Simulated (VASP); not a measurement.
Set up this calculation in VASP 6.6.1, as the native input.

* Task: single point
* Functional: revPBE
* Potentials or basis: VASP PAW PBE potentials, release 64 (Te)
* Cutoff: 500 eV
* k mesh: 8 × 8 × 11
* Occupations: fermi-dirac, width 0.1 eV
* Spin: no spin polarisation
* Dipole correction: no
* Further INCAR settings: ALGO = Normal; EDIFF = 1e-06; NBANDS = 16

The structure of Te lies in POSCAR:

```
Te
1.0
    5.5111357745      0.0000000000      0.0000000000
   -2.7555678873      4.7727835844      0.0000000000
    0.0000000000      0.0000000000      3.2404572417
Te
3
Direct
    0.0000000000      0.0000000000      0.0000000000
    0.3333333333      0.6666666667      0.5000000000
    0.6666666667      0.3333333333      0.5000000000
```

This isn't the form of Te at room conditions, which is trigonal, of chains.

These files were run (other wordings do the same):

INCAR

```
PREC     = Accurate       # precision mode
ENCUT    = 500            # plane-wave cutoff, eV
EDIFF    = 1E-6           # SCF threshold, eV
ISMEAR   = -1             # smearing method
SIGMA    = 0.1            # smearing width, eV
LREAL    = F              # projectors in reciprocal space
LASPH    = T              # aspherical terms in the spheres
NELM     = 120            # most SCF steps
ALGO     = Normal         # electronic algorithm
ISIF     = 2              # what is computed and relaxed
LWAVE    = F              # write WAVECAR
LCHARG   = F              # write CHGCAR
GGA      = RE             # functional
NBANDS   = 16             # bands
GGA_COMPAT= F
```

KPOINTS

```
Automatic mesh
0
Gamma
  8 8 11
```

Potentials or basis: VASP PAW PBE potentials, release 64 (Te).

Command:

```bash
$ cat potpaw_PBE.64/Te/POTCAR > POTCAR
$ mpirun -np 1 vasp_std > vasp.out
```

Results of the run:

```
Pressure               : 1.9 GPa
Band gap on the k mesh : zero (bands 9 and 10 overlap by 5.14 eV)
```

Caveat: the PAW data sets were made with another functional, which shifts forces and pressure a little; spin-orbit coupling is left out, which moves the levels of the heavy elements.

Wall time 42 s on 1 thread of Intel Xeon 8481C (shared host), peak memory 0.22 GiB.
